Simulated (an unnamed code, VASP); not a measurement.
## YbN: VASP beside the unnamed code

```
Yb N
1.0
     0.00000    2.54630    2.54630
     2.54630    0.00000    2.54630
     2.54630    2.54630    0.00000
Yb N
1 1
Direct
  0.00000 0.00000 0.00000
  0.25000 0.25000 0.25000
```

Alike in both runs: task single point; functional PBE; k mesh 8 × 8 × 8; occupations gaussian, width 0.05 eV; collinear spin; Hubbard terms Yb f U = 6.0 eV.

|  | VASP | unnamed code |
| --- | --- | --- |
| version | VASP 6.6.1 | unnamed code |
| potentials or method | VASP PAW PBE potentials, release 64 (Yb, N), cutoff 520 eV | scalar-relativistic, plane waves, PAW |
| valence electrons in the cell | 29 | 29 |

VASP gave:

- pressure (GPa): 6.2
- traceless stress, the component that is largest in VASP (GPa): 0.00
- net moment per atom (μB): 0.50
- size of the moment on the site where the two differ most (μB): 0.58

Task: Estimate the unnamed code's values.

Result: Pressure (GPa): 5.3; traceless stress, the component that is largest in VASP (GPa): -0.15; net moment per atom (μB): 0.50; size of the moment on the site where the two differ most (μB): 0.98.

Site moments also hang on the region over which each program counts them. The programs project onto different local orbitals, so the same U acts differently, and such runs can settle in different states. The unnamed code's warnings: symmetry narrowed by occupation matrices.

Neither program's run includes spin-orbit coupling.

Time and hardware:

- unnamed code: 8.1 s of wall time on 2 threads of an Arm Neoverse V2, started by `dft run input.yaml --threads 2 --pin off --max-ram 2662MiB --backend cpu --events-out ev --progress --plain --runs-dir out`.

Each time is that of a single run on a shared host, so it is rough. A run may also have computed things that aren't shown. The unnamed code was a development build.
